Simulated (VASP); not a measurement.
# Ni (Fm-3m) in VASP: further runs

Ni is run at these levels: HSE06; tasks: single point.

Program: VASP 6.6.1. These are calculated values, not measurements. Logs are shortened: lines on timing, memory, paths and dates and some standing lists are left out, and cuts for length are marked.

## Step 1: The cell of the first run

Symmetry: Fm-3m, No. 225, cubic system. The conventional cell has a = 3.522 Å, b = 3.522 Å, c = 3.522 Å, α = 90.00°, β = 90.00°, γ = 90.00°. Ni (site symmetry m-3m) has 12 Ni at 2.49 Å within 3.3 Å.

## Step 2: Single point, HSE06

Input file POSCAR:

```
Ni
1.0
    0.0000000000      1.7608306076      1.7608306076
    1.7608306076      0.0000000000      1.7608306076
    1.7608306076      1.7608306076      0.0000000000
Ni
1
Direct
    0.0000000000      0.0000000000      0.0000000000
```

Input file INCAR.step1:

```
PREC = Accurate ; ENCUT = 520
EDIFF = 1E-5 ; ISMEAR = -1
SIGMA = 0.1 ; LREAL = F
LASPH = T ; NELM = 100
ALGO = Normal ; ISIF = 2
LWAVE = T ; LCHARG = F
NBANDS = 11 ; GGA = PE
```

Input file INCAR.step2:

```
PREC = Accurate ; ENCUT = 520
EDIFF = 1E-6 ; ISMEAR = -1
SIGMA = 0.1 ; LREAL = F
LASPH = T ; NELM = 100
ALGO = Normal ; ISIF = 2
LWAVE = F ; LCHARG = F
GGA = PE ; LHFCALC = T
HFSCREEN = 0.2079 ; PRECFOCK = Normal
NBANDS = 11 ; ISTART = 1
```

Input file KPOINTS:

```
regular mesh
0
Gamma
  6 6 6
```

Potentials or basis: VASP PAW PBE potentials, release 64 (Ni).

Launch:

```bash
cat potpaw_PBE.64/Ni/POTCAR > POTCAR
cp INCAR.step1 INCAR
mpirun -np 1 vasp_std > vasp.out
cp INCAR.step2 INCAR
mpirun -np 1 vasp_std > vasp.out
```

OUTCAR:

```text
PREC = Accurate
   ENCUT = 520
   EDIFF = 1E-6
   ISMEAR = -1
   LREAL = F
   LASPH = T
   NELM = 100
   ISIF = 2
   GGA = PE
   LHFCALC = T
   HFSCREEN = 0.2079
   PRECFOCK = Normal
   ISTART = 1

 ion  position               nearest neighbor table
   1  0.000  0.000  0.000-

  LATTYP: Found a face centered cubic cell.
 ALAT       =     3.5216612152

  Lattice vectors:

 A1 = (   0.0000000000,   1.7608306076,   1.7608306076)
 A2 = (   1.7608306076,   0.0000000000,   1.7608306076)
 A3 = (   1.7608306076,   1.7608306076,   0.0000000000)

Analysis of symmetry for initial positions (statically):
=====================================================================
 Subroutine PRICEL returns:
 Original cell was already a primitive cell.

 Routine SETGRP: Setting up the symmetry group for a
 face centered cubic supercell.

 Subroutine GETGRP returns: Found 48 space group operations
 (whereof 48 operations were pure point group operations)
 out of a pool of 48 trial point group operations.

The static configuration has the point symmetry O_h .

Analysis of symmetry for dynamics (positions and initial velocities):
=====================================================================
 Subroutine PRICEL returns:
 Original cell was already a primitive cell.

 Routine SETGRP: Setting up the symmetry group for a
 face centered cubic supercell.

 Subroutine GETGRP returns: Found 48 space group operations
 (whereof 48 operations were pure point group operations)
 out of a pool of 48 trial point group operations.

The dynamic configuration has the point symmetry O_h .

 Subroutine INISYM returns: Found 48 space group operations
 (whereof 48 operations are pure point group operations),
 and found     1 'primitive' translations

----------------------------------------------------------------------------------------

                                     Primitive cell

  volume of cell :      10.9190

  direct lattice vectors                    reciprocal lattice vectors
     0.000000000  1.760830608  1.760830608    -0.283956900  0.283956900  0.283956900
     1.760830608  0.000000000  1.760830608     0.283956900 -0.283956900  0.283956900
     1.760830608  1.760830608  0.000000000     0.283956900  0.283956900 -0.283956900

  length of vectors
     2.490190526  2.490190526  2.490190526     0.491827777  0.491827777  0.491827777

  position of ions in fractional coordinates (direct lattice)
     0.000000000  0.000000000  0.000000000

  ion indices of the primitive-cell ions
   primitive index   ion index
                 1           1

----------------------------------------------------------------------------------------

 KPOINTS: regular mesh

Automatic generation of k-mesh.
 Grid dimensions read from file:
 generate k-points for:    6    6    6

 Generating k-lattice:

  Cartesian coordinates                     Fractional coordinates (reciprocal lattice)
    -0.047326150  0.047326150  0.047326150     0.166666667  0.000000000  0.000000000
     0.047326150 -0.047326150  0.047326150     0.000000000  0.166666667  0.000000000
     0.047326150  0.047326150 -0.047326150     0.000000000  0.000000000  0.166666667

  Length of vectors
     0.081971296  0.081971296  0.081971296

  Shift w.r.t. Gamma in fractional coordinates (k-lattice)
     0.000000000  0.000000000  0.000000000

 Subroutine IBZKPT returns following result:
 ===========================================

 Found     16 irreducible k-points:

 Following reciprocal coordinates:
            Coordinates               Weight
  0.000000  0.000000  0.000000      1.000000
  0.166667  0.000000  0.000000      8.000000
  0.333333  0.000000  0.000000      8.000000
  0.500000  0.000000  0.000000      4.000000
  0.166667  0.166667  0.000000      6.000000
  0.333333  0.166667  0.000000     24.000000
[... 8 lines left out ...]
 -0.333333  0.333333  0.166667     24.000000
 -0.333333  0.500000  0.166667     12.000000
   k-points           NKPTS =     16   k-points in BZ     NKDIM =    216   number of bands    NBANDS=     11
   number of dos      NEDOS =    301   number of ions     NIONS =      1
   total plane-waves  NPLWV =   8000
   dimension x,y,z NGX =    20 NGY =   20 NGZ =   20
   dimension x,y,z NGXF=    40 NGYF=   40 NGZF=   40
   ions per type =               1
   NGX,Y,Z   is equivalent  to a cutoff of  13.35, 13.35, 13.35 a.u.
   NGXF,Y,Z  is equivalent  to a cutoff of  26.70, 26.70, 26.70 a.u.
 SYSTEM =  unknown system
   PREC   = accura    normal or accurate (medium, high low for compatibility)
   ISTART =      1    job   : 0-new  1-cont  2-samecut
   ICHARG =      0    charge: 1-file 2-atom 10-const
   ISPIN  =      1    spin polarized calculation?
   LNONCOLLINEAR =      F non collinear calculations
   LSORBIT =      F    spin-orbit coupling
   LASPH  =      T    aspherical Exc in radial PAW
   ENCUT  =  520.0 eV  38.22 Ry    6.18 a.u.   4.63  4.63  4.63*2*pi/ulx,y,z
   NELM   =    100;   NELMIN=  2; NELMDL=  0     # of ELM steps
   EDIFF  = 0.1E-05   stopping-criterion for ELM
   LREAL  =      F    real-space projection
   EDIFFG = 0.1E-04   stopping-criterion for IOM
   NSW    =      0    number of steps for IOM
   IBRION =     -1    ionic relax: 0-MD 1-quasi-New 2-CG
   NFREE  =      0    steps in history (QN), initial steepest desc. (CG)
   ISIF   =      2    stress and relaxation
   ISYM   =      3    0-nonsym 1-usesym 2-fastsym
   POTIM  = 0.5000    time-step for ionic-motion
   TEBEG  =    0.0;   TEEND  =   0.0 temperature during run
   PSTRESS=    0.0 pullay stress
   NELECT =      10.0000    total number of electrons
   NUPDOWN=      -1.0000    fix difference up-down
   EMIN   =  10.00;   EMAX   =-10.00  energy-range for DOS
   EFERMI =   0.00;   METHOD = LEGACY
   ISMEAR =    -1;   SIGMA  =   0.10  broadening in eV -4-tet -1-fermi 0-gaus
   EFERMI_NEDOS =   21; number of points for ismear=-14 and -15
   IALGO  =     38    algorithm
   IMIX   =      1    mixing-type and parameters
     AMIX     =   0.40;   BMIX     =  1.00
     AMIX_MAG =   1.60;   BMIX_MAG =  1.00
  volume/ion in A,a.u.               =      10.92        73.69
  Fermi-wavevector in a.u.,A,eV,Ry     =   1.589817  3.004319 34.388990  2.527519
  Thomas-Fermi vector in A             =   2.688608
   LORBIT       =      0    0 simple, 1 ext, 2 COOP (PROOUT), +10 PAW based schemes
   GGA     = PE    functional components
   LHFCALC =     T    Hartree Fock is set to
   PRECFOCK=normal    Normal, Fast or Accurate (Low or Medium for compatibility)
   ENCUT4O =  -1.0   cutoff for four orbital integrals eV
   NKREDX  =     1    reduce k-point grid by
   NKREDY  =     1    reduce k-point grid by
   NKREDZ  =     1    reduce k-point grid by
   AEXX    =    0.2500 exact exchange contribution
   HFSCREEN=    0.2079 screening length (either q_TF or 0.3 A-1)
   HFSCREENC=   0.2079 screening length for correlation (either q_TF or 0.3 A-1)
   ENCUTFOCK=  -1.0 apply spherical cutoff to Coloumb kernel
   IVDW    =     0    specifies the selected vdW correction
   LEPSILON=     F    determine dielectric tensor
   LRPA    =     F    only Hartree local field effects (RPA)
 non-spin polarized calculation
  energy-cutoff  :      520.00
  volume of cell :       10.92
 maximum number of plane-waves:       304
 NGX is ok and might be reduce to    20
  NGX = 14; NGY = 14; NGZ = 14

 number of electron      10.0000010 magnetization

 Free energy of the ion-electron system (eV)
  ---------------------------------------------------
  ext. energy  EPLUGINS =         0.00000000
  ---------------------------------------------------
  free energy    TOTEN  =        -6.04306582 eV

  energy without entropy =       -5.99308417  energy(sigma->0) =       -6.01807499

 E-fermi :   8.2953     XC(G=0): -10.7126

 val. band max:        8.2098607545   @ k =   0.5000   0.1667   0.0000
 cond. band min:       8.3596337660   @ k =  -0.3333   0.3333   0.1667
 fundamental gap:      0.1497730114
 Fermi energy:         8.2953450326

 k-point     1 :       0.0000    0.0000    0.0000
  band No.  band energies     occupation
      1      -0.9196      2.00000
      2       6.0022      2.00000
      3       6.0022      2.00000
      4       6.0022      2.00000
      5       6.7070      2.00000
      6       6.7070      2.00000
      7      33.9290      0.00000
      8      38.1489      0.00000
      9      38.1489      0.00000
     10      38.1489      0.00000
     11      41.3924      0.00000

 k-point     2 :       0.1667    0.0000    0.0000
  band No.  band energies     occupation
      1       0.2663      2.00000
      2       5.7754      2.00000
      3       6.1518      2.00000
      4       6.1518      2.00000
      5       6.7674      2.00000
      6       6.7674      2.00000
      7      29.2064      0.00000
      8      34.7546      0.00000
      9      36.8263      0.00000
     10      36.8263      0.00000
     11      42.1930      0.00000

 k-point     3 :       0.3333    0.0000    0.0000
  band No.  band energies     occupation
      1       2.7572      2.00000
      2       5.8597      2.00000
      3       5.8597      2.00000
      4       6.3149      2.00000
      5       7.5972      1.99814
      6       7.5972      1.99814
      7      20.8997      0.00000
      8      33.2347      0.00000
      9      35.7195      0.00000
     10      35.7195      0.00000
     11      39.8996      0.00000
[... 155 lines left out ...]
 k-point    15 :      -0.3333    0.3333    0.1667
  band No.  band energies     occupation
      1       4.4075      2.00000
      2       4.8479      2.00000
      3       5.6763      2.00000
      4       6.6178      2.00000
      5       8.3596      0.68919
      6      14.7719      0.00000
      7      16.7802      0.00000
      8      23.7980      0.00000
      9      24.7109      0.00000
     10      37.8571      0.00000
     11      40.8748      0.00000

 k-point    16 :      -0.3333    0.5000    0.1667
  band No.  band energies     occupation
      1       3.7662      2.00000
      2       4.6052      2.00000
      3       6.5000      2.00000
      4       6.9882      2.00000
      5       8.7708      0.01708
      6      15.3305      0.00000
      7      19.7714      0.00000
      8      20.6558      0.00000
      9      22.3780      0.00000
     10      36.4437      0.00000
     11      40.0257      0.00000

------------------------ aborting loop because EDIFF is reached ----------------------------------------

  FORCE on cell =-STRESS in cart. coord.  units (eV):
  Direction    XX          YY          ZZ          XY          YZ          ZX
  --------------------------------------------------------------------------------------
  -------------------------------------------------------------------------------------
  Total       -0.5439818     -0.5439818     -0.5439818      0.0000000      0.0000000      0.0000000
  in kB      -79.8200933    -79.8200933    -79.8200933      0.0000000      0.0000000      0.0000000
  external PRESSURE =     -79.8200933 kB  Pullay stress =       0.0000000 kB

 VOLUME and BASIS-vectors are now :
 -----------------------------------------------------------------------------
  energy-cutoff  :      520.00
  volume of cell :       10.92
      direct lattice vectors                 reciprocal lattice vectors
     0.000000000  1.760830608  1.760830608    -0.283956900  0.283956900  0.283956900
     1.760830608  0.000000000  1.760830608     0.283956900 -0.283956900  0.283956900
     1.760830608  1.760830608  0.000000000     0.283956900  0.283956900 -0.283956900

 POSITION                                       TOTAL-FORCE (eV/Angst)
 -----------------------------------------------------------------------------------
      0.00000      0.00000      0.00000        -0.000000      0.000000     -0.000000
 -----------------------------------------------------------------------------------
    total drift:                               -0.000021     -0.000042     -0.000039

  FREE ENERGIE OF THE ION-ELECTRON SYSTEM (eV)
  ---------------------------------------------------
  free  energy   TOTEN  =        -6.0430658176 eV

  energy  without entropy=       -5.9930841662  energy(sigma->0) =       -6.01807499
```

It used 610 s of CPU time on 1 thread of AMD EPYC 7R13 Processor (Zen 3), with other jobs on the host.

What came out:

| Quantity | Value |
| --- | --- |
| Free energy | -6.0431 eV |
| Pressure | -8.0 GPa |
| Band gap on the k mesh | zero (band 5 reaches 8.77 eV, above the bottom of band 6 at 6.71 eV) |

Levels at points of the mesh, in eV from the Fermi level:
| k point | band 3 | band 4 | band 5 | band 6 | band 7 | band 8 |
| --- | --- | --- | --- | --- | --- | --- |
| (0.00, 0.00, 0.00) | -2.29 | -2.29 | -1.59 | -1.59 | 25.63 | 29.85 |
| (0.50, 0.00, 0.00) | -2.63 | -0.17 | -0.17 | 0.59 | 7.66 | 24.07 |
| (0.50, 0.50, 0.00) | -0.74 | 0.48 | 0.48 | 3.64 | 11.13 | 16.85 |

Caveat: the k points lie up to 0.52 Å⁻¹ apart; the PAW data sets were made with another functional, which shifts forces and pressure a little; the run has no spin polarisation.

[end of part 1 of 2]
